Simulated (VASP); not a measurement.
# Zn (P6_3/mmc) in VASP: further runs

Runs on Zn. Level: PBEsol. Tasks: single point.

Program: VASP 6.6.1. These are calculated values, not measurements. Logs are shortened: lines on timing, memory, paths and dates and some standing lists are left out, and cuts for length are marked.

### 1 The cell of the first run

It takes space group P6_3/mmc (No. 194, hexagonal). Conventional cell: a = 2.867 Å, b = 2.867 Å, c = 9.669 Å, α = 90.00°, β = 90.00°, γ = 120.00°. Within 3.8 Å of Zn (site symmetry -3m) lie 12 Zn at 2.87 to 2.93 Å. Zn (site symmetry -6m2) has 12 Zn at 2.87 to 2.93 Å within 3.8 Å.

### 2 Single point, PBEsol (Cd replaced by Zn, lengths x 0.908, strained)

INCAR reads:

```
SYSTEM = Zn
  ALGO = Normal
  EDIFF = 1E-6
  ENCUT = 500
  GGA = PS
  GGA_COMPAT = .False.
  ISIF = 2
  ISMEAR = 0
  LASPH = .True.
  LCHARG = .False.
  LREAL = .False.
  LWAVE = .False.
  NBANDS = 32
  NELM = 120
  PREC = Accurate
  SIGMA = 0.1
```

KPOINTS reads:

```
k-points
0
Gamma
  9 9 2
  0 0 0
```

POSCAR reads:

```
Zn
1.0
    2.8670757435      0.0000000000      0.0000000000
   -1.4335378718      2.4829604285      0.0000000000
    0.0000000000      0.0000000000      9.6686255948
Zn
4
Direct
    0.0000000000      0.0000000000      0.0000000000
    0.3333333300      0.6666666700      0.2500000000
    0.0000000000      0.0000000000      0.5000000000
    0.6666666700      0.3333333300      0.7500000000
```

Potentials or basis: VASP PAW PBE potentials, release 64 (Zn).

Command:

```console
$ cat potpaw_PBE.64/Zn/POTCAR > POTCAR
$ mpirun -np 1 vasp_std > vasp.out
```

OUTCAR:

```text
SYSTEM = Zn
   EDIFF = 1E-6
   ENCUT = 500
   GGA = PS
   ISIF = 2
   ISMEAR = 0
   LASPH = .True.
   LREAL = .False.
   NELM = 120
   PREC = Accurate

 ion  position               nearest neighbor table
   1  0.000  0.000  0.000-   2 2.93   4 2.93   4 2.93   2 2.93   4 2.93   2 2.93
   2  0.333  0.667  0.250-   1 2.93   3 2.93   1 2.93   3 2.93   1 2.93   3 2.93
   3  0.000  0.000  0.500-   2 2.93   4 2.93   4 2.93   2 2.93   4 2.93   2 2.93
   4  0.667  0.333  0.750-   1 2.93   3 2.93   1 2.93   3 2.93   1 2.93   3 2.93

  LATTYP: Found a hexagonal cell.
 ALAT       =     2.8670757435
 C/A-ratio  =     3.3722951396

  Lattice vectors:

 A1 = (   2.8670757435,   0.0000000000,   0.0000000000)
 A2 = (  -1.4335378718,   2.4829604285,   0.0000000000)
 A3 = (   0.0000000000,   0.0000000000,   9.6686255948)

Analysis of symmetry for initial positions (statically):
=====================================================================
 Subroutine PRICEL returns:
 Original cell was already a primitive cell.

 Routine SETGRP: Setting up the symmetry group for a
 hexagonal supercell.

 Subroutine GETGRP returns: Found 24 space group operations
 (whereof 12 operations were pure point group operations)
 out of a pool of 24 trial point group operations.

The static configuration has the point symmetry D_3d.
 The point group associated with its full space group is D_6h.

Analysis of symmetry for dynamics (positions and initial velocities):
=====================================================================
 Subroutine PRICEL returns:
 Original cell was already a primitive cell.

 Routine SETGRP: Setting up the symmetry group for a
 hexagonal supercell.

 Subroutine GETGRP returns: Found 24 space group operations
 (whereof 12 operations were pure point group operations)
 out of a pool of 24 trial point group operations.

The dynamic configuration has the point symmetry D_3d.
 The point group associated with its full space group is D_6h.

 Subroutine INISYM returns: Found 24 space group operations
 (whereof 12 operations are pure point group operations),
 and found     1 'primitive' translations

----------------------------------------------------------------------------------------

                                     Primitive cell

  volume of cell :      68.8294

  direct lattice vectors                    reciprocal lattice vectors
     2.867075744  0.000000000  0.000000000     0.348787437  0.201372521  0.000000000
    -1.433537872  2.482960429  0.000000000     0.000000000  0.402745041  0.000000000
     0.000000000  0.000000000  9.668625595     0.000000000  0.000000000  0.103427317

  length of vectors
     2.867075744  2.867075744  9.668625595     0.402745041  0.402745041  0.103427317

  position of ions in fractional coordinates (direct lattice)
     0.000000000  0.000000000  0.000000000
     0.333333330  0.666666670  0.250000000
     0.000000000  0.000000000  0.500000000
     0.666666670  0.333333330  0.750000000

  ion indices of the primitive-cell ions
   primitive index   ion index
                 1           1
                 2           2
                 3           3
                 4           4

----------------------------------------------------------------------------------------

 KPOINTS: k-points

Automatic generation of k-mesh.
 Grid dimensions read from file:
 generate k-points for:    9    9    2

 Generating k-lattice:

  Cartesian coordinates                     Fractional coordinates (reciprocal lattice)
     0.038754160  0.022374725  0.000000000     0.111111111  0.000000000  0.000000000
     0.000000000  0.044749449  0.000000000     0.000000000  0.111111111  0.000000000
     0.000000000  0.000000000  0.051713658     0.000000000  0.000000000  0.500000000

  Length of vectors
     0.044749449  0.044749449  0.051713658

  Shift w.r.t. Gamma in fractional coordinates (k-lattice)
     0.000000000  0.000000000  0.000000000

 Subroutine IBZKPT returns following result:
 ===========================================

 Found     24 irreducible k-points:

 Following reciprocal coordinates:
            Coordinates               Weight
  0.000000  0.000000  0.000000      1.000000
  0.111111 -0.000000  0.000000      6.000000
  0.222222  0.000000  0.000000      6.000000
  0.333333 -0.000000  0.000000      6.000000
  0.444444  0.000000  0.000000      6.000000
  0.111111  0.111111  0.000000      6.000000
[... 16 lines left out ...]
  0.333333  0.222222  0.500000     12.000000
  0.333333  0.333333  0.500000      2.000000
   k-points           NKPTS =     24   k-points in BZ     NKDIM =     24   number of bands    NBANDS=     32
   number of dos      NEDOS =    301   number of ions     NIONS =      4
   total plane-waves  NPLWV =  41472
   dimension x,y,z NGX =    24 NGY =   24 NGZ =   72
   dimension x,y,z NGXF=    48 NGYF=   48 NGZF=  144
   ions per type =               4
   NGX,Y,Z   is equivalent  to a cutoff of  13.92, 13.92, 12.38 a.u.
   NGXF,Y,Z  is equivalent  to a cutoff of  27.83, 27.83, 24.76 a.u.
 SYSTEM =  Zn
   PREC   = accura    normal or accurate (medium, high low for compatibility)
   ISTART =      0    job   : 0-new  1-cont  2-samecut
   ICHARG =      2    charge: 1-file 2-atom 10-const
   ISPIN  =      1    spin polarized calculation?
   LNONCOLLINEAR =      F non collinear calculations
   LSORBIT =      F    spin-orbit coupling
   LASPH  =      T    aspherical Exc in radial PAW
   ENCUT  =  500.0 eV  36.75 Ry    6.06 a.u.   5.23  5.23 17.63*2*pi/ulx,y,z
   NELM   =    120;   NELMIN=  2; NELMDL= -5     # of ELM steps
   EDIFF  = 0.1E-05   stopping-criterion for ELM
   LREAL  =      F    real-space projection
   EDIFFG = 0.1E-04   stopping-criterion for IOM
   NSW    =      0    number of steps for IOM
   IBRION =     -1    ionic relax: 0-MD 1-quasi-New 2-CG
   NFREE  =      0    steps in history (QN), initial steepest desc. (CG)
   ISIF   =      2    stress and relaxation
   ISYM   =      2    0-nonsym 1-usesym 2-fastsym
   POTIM  = 0.5000    time-step for ionic-motion
   TEBEG  =    0.0;   TEEND  =   0.0 temperature during run
   PSTRESS=    0.0 pullay stress
   NELECT =      48.0000    total number of electrons
   NUPDOWN=      -1.0000    fix difference up-down
   EMIN   =  10.00;   EMAX   =-10.00  energy-range for DOS
   EFERMI =   0.00;   METHOD = LEGACY
   ISMEAR =     0;   SIGMA  =   0.10  broadening in eV -4-tet -1-fermi 0-gaus
   EFERMI_NEDOS =   21; number of points for ismear=-14 and -15
   IALGO  =     38    algorithm
   IMIX   =      4    mixing-type and parameters
     AMIX     =   0.40;   BMIX     =  1.00
     AMIX_MAG =   1.60;   BMIX_MAG =  1.00
  volume/ion in A,a.u.               =      17.21       116.12
  Fermi-wavevector in a.u.,A,eV,Ry     =   1.451768  2.743444 28.676068  2.107632
  Thomas-Fermi vector in A             =   2.569228
   LORBIT       =      0    0 simple, 1 ext, 2 COOP (PROOUT), +10 PAW based schemes
   GGA     = PS    functional components
   LHFCALC =     F    Hartree Fock is set to
   AEXX    =    0.0000 exact exchange contribution
   IVDW    =     0    specifies the selected vdW correction
   LEPSILON=     F    determine dielectric tensor
   LRPA    =     F    only Hartree local field effects (RPA)
 non-spin polarized calculation
 Gauss-broadening in eV      SIGMA  =   0.10
  energy-cutoff  :      500.00
  volume of cell :       68.83
 maximum number of plane-waves:      1763
 NGX is ok and might be reduce to    24

 number of electron      48.0000078 magnetization

 Free energy of the ion-electron system (eV)
  ---------------------------------------------------
  ext. energy  EPLUGINS =         0.00000000
  ---------------------------------------------------
  free energy    TOTEN  =        -5.77107307 eV

  energy without entropy =       -5.75988707  energy(sigma->0) =       -5.76548007

 E-fermi :   2.1179     XC(G=0): -11.0748

 val. band max:        2.0128420075   @ k =   0.4444   0.0000   0.5000
 cond. band min:       2.1715335098   @ k =   0.3333   0.2222   0.5000
 fundamental gap:      0.1586915023
 Fermi energy:         2.1179199940

 k-point     1 :       0.0000    0.0000    0.0000
  band No.  band energies     occupation
      1      -7.3344      2.00000
      2      -6.0087      2.00000
      3      -6.0053      2.00000
      4      -5.7821      2.00000
      5      -5.2485      2.00000
      6      -5.1939      2.00000
[... 24 lines left out ...]
     31      17.1476      0.00000
     32      17.5505      0.00000

 k-point     2 :       0.1111   -0.0000    0.0000
  band No.  band energies     occupation
      1      -7.0260      2.00000
      2      -5.7950      2.00000
      3      -5.7925      2.00000
      4      -5.6905      2.00000
      5      -5.2447      2.00000
      6      -5.2366      2.00000
[... 24 lines left out ...]
     31      14.5024      0.00000
     32      16.1615      0.00000

 k-point     3 :       0.2222    0.0000    0.0000
  band No.  band energies     occupation
      1      -6.1909      2.00000
      2      -5.5737      2.00000
      3      -5.5146      2.00000
      4      -5.4715      2.00000
      5      -5.3728      2.00000
      6      -5.3505      2.00000
[... 24 lines left out ...]
     31      12.5358      0.00000
     32      14.3405      0.00000

 k-point     4 :       0.3333   -0.0000    0.0000
  band No.  band energies     occupation
      1      -5.7002      2.00000
      2      -5.6235      2.00000
      3      -5.6185      2.00000
      4      -5.5051      2.00000
      5      -5.4577      2.00000
      6      -5.3748      2.00000
[... 654 lines left out ...]
     31       8.8544      0.00000
     32       8.8544      0.00000

 k-point    23 :       0.3333    0.2222    0.5000
  band No.  band energies     occupation
      1      -5.5150      2.00000
      2      -5.5150      2.00000
      3      -5.4529      2.00000
      4      -5.4529      2.00000
      5      -5.4121      2.00000
      6      -5.4121      2.00000
[... 24 lines left out ...]
     31       8.2846      0.00000
     32       8.2846      0.00000

 k-point    24 :       0.3333    0.3333    0.5000
  band No.  band energies     occupation
      1      -5.4859      2.00000
      2      -5.4859      2.00000
      3      -5.3940      2.00000
      4      -5.3940      2.00000
      5      -5.3039      2.00000
      6      -5.3039      2.00000
[... 24 lines left out ...]
     31       5.8358      0.00000
     32       5.8358      0.00000

------------------------ aborting loop because EDIFF is reached ----------------------------------------

  FORCE on cell =-STRESS in cart. coord.  units (eV):
  Direction    XX          YY          ZZ          XY          YZ          ZX
  --------------------------------------------------------------------------------------
  -------------------------------------------------------------------------------------
  Total       -4.2801549     -4.2801549     -3.6800499      0.0000000      0.0000000      0.0000000
  in kB      -99.6314286    -99.6314286    -85.6624690      0.0000000      0.0000000      0.0000000
  external PRESSURE =     -94.9751087 kB  Pullay stress =       0.0000000 kB

 VOLUME and BASIS-vectors are now :
 -----------------------------------------------------------------------------
  energy-cutoff  :      500.00
  volume of cell :       68.83
      direct lattice vectors                 reciprocal lattice vectors
     2.867075744  0.000000000  0.000000000     0.348787437  0.201372521  0.000000000
    -1.433537872  2.482960429  0.000000000     0.000000000  0.402745041  0.000000000
     0.000000000  0.000000000  9.668625595     0.000000000  0.000000000  0.103427317

 POSITION                                       TOTAL-FORCE (eV/Angst)
 -----------------------------------------------------------------------------------
      0.00000      0.00000      0.00000        -0.000000      0.000000      0.000000
     -0.00000      1.65531      2.41716        -0.000000      0.000000      0.000000
      0.00000      0.00000      4.83431        -0.000000      0.000000      0.000000
      1.43354      0.82765      7.25147         0.000000     -0.000000     -0.000000
 -----------------------------------------------------------------------------------
    total drift:                                0.000000      0.000000      0.000000

  FREE ENERGIE OF THE ION-ELECTRON SYSTEM (eV)
  ---------------------------------------------------
  free  energy   TOTEN  =        -5.7710730730 eV

  energy  without entropy=       -5.7598870683  energy(sigma->0) =       -5.76548007
```

It took 30 s on 1 thread of Intel Xeon 8481C, shared host; peak memory 0.2 GiB.

Results:

* Free energy: -5.7711 eV
* Pressure: -9.5 GPa
* Band gap on the k mesh: zero (bands 24 and 25 overlap by 3.01 eV)

Caveat: the cell differs from its parent crystal (Cd replaced by Zn, lengths x 0.908, strained); the cell stands under tension; the PAW data sets were made with another functional, which shifts forces and pressure a little.

### 3 Single point, PBEsol (Cd replaced by Zn, lengths x 0.908, strained)

INCAR reads:

```
PREC = Accurate
ENCUT = 500
EDIFF = 1E-6
ISMEAR = 0
SIGMA = 0.1
LREAL = False
LASPH = True
NELM = 120
ALGO = Normal
ISIF = 2
LWAVE = False
LCHARG = True
GGA = PS
LELF = True
LVHAR = True
NBANDS = 32
GGA_COMPAT = False
```

KPOINTS reads:

```
regular mesh
0
Gamma
  18 18 6
```

POSCAR is that of step 2.

Potentials or basis: VASP PAW PBE potentials, release 64 (Zn).

Command:

```console
$ cat potpaw_PBE.64/Zn/POTCAR > POTCAR
$ mpirun -np 1 vasp_std > vasp.out
```

Run time: 2.6 min. Hardware: 1 thread of Intel Xeon 8481C, shared host; peak memory 0.34 GiB.

The run converged. Its results:

```
Free energy            : -5.7805 eV
Pressure               : -10.2 GPa
Band gap on the k mesh : zero (bands 24 and 25 overlap by 3.35 eV)
```

Stress tensor (GPa, compression positive):
```
-10.51   0.00   0.00
  0.00 -10.51   0.00
  0.00   0.00  -9.70
```

Levels at points of the mesh, in eV from the Fermi level:
```tsv
k point	band 20	band 21	band 22	band 23	band 24	band 25	band 26	band 27	band 28	band 29
(0.00, 0.00, 0.00)	-6.94	-6.94	-6.84	-6.84	-2.63	-2.01	5.99	5.99	14.18	14.18
(0.50, 0.00, 0.00)	-6.76	-2.75	-2.64	-1.63	-1.56	-0.60	-0.46	3.25	3.71	3.92
(0.00, 0.00, 0.50)	-6.88	-6.88	-6.88	-5.29	-5.29	1.47	1.47	11.14	11.14	14.47
(0.50, 0.00, 0.50)	-6.76	-2.47	-2.47	-2.20	-2.20	0.62	0.62	1.54	1.54	6.85
```

Caveat: the cell differs from its parent crystal (Cd replaced by Zn, lengths x 0.908, strained); the cell stands under tension; the PAW data sets were made with another functional, which shifts forces and pressure a little.

The gap in the log of VASP goes by the Fermi energy; the results here count the filled bands.